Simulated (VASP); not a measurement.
Input of a VASP 6.6.1 run:

INCAR

```
ALGO = Normal ; EDIFF = 1E-7
ENCUT = 520 ; GGA = PE
ISIF = 2 ; ISMEAR = -1
ISPIN = 2 ; LASPH = True
LCHARG = False ; LMAXMIX = 4
LORBIT = 11 ; LREAL = False
LWAVE = False ; MAGMOM = 0 1 0 0 0 0 0 0
NBANDS = 30 ; NELM = 150
PREC = Accurate ; SIGMA = 0.05
```

KPOINTS

```
k-points
0
Gamma
  6 5 5
```

POSCAR

```
SrMg6Ni
1.0
    4.5149524948      0.0000000000      0.0000000000
    0.0000000000      3.1488919945      7.1659437316
    0.0000000000     -3.1488919945      7.1659437316
Sr Ni Mg
1 1 6
Direct
    0.5000000000      0.7182430000      0.7182430000
    0.0000000000      0.8957990000      0.8957990000
    0.5000000000      0.1335570000      0.1335570000
    0.5000000000      0.1652130000      0.6793490000
    0.5000000000      0.6793490000      0.1652130000
    0.0000000000      0.3051920000      0.3051920000
    0.0000000000      0.3049440000      0.7977040000
    0.0000000000      0.7977040000      0.3049440000
```

Potentials or basis: VASP PAW PBE potentials, release 64 (Sr_sv, Ni, Mg).

Command:

```bash
$ cat potpaw_PBE.64/Sr_sv/POTCAR potpaw_PBE.64/Ni/POTCAR potpaw_PBE.64/Mg/POTCAR > POTCAR
$ mpirun -np 1 vasp_std > vasp.out
```

(1) Predict the pressure.

(2) What does it give for the band gap on the k mesh?

(3) Estimate the net moment.

Answers

(1) -0.8 GPa.

(2) zero (filled and empty bands overlap).

(3) 0.00 μB per cell.

Caveat: the moments typed at the start vanished in this run.

Time and hardware: the PBE single point behind this (8 atoms in its input) needed 19 min on one MPI rank of Intel Xeon 8481C. The host was shared with other jobs, which can slow a run.
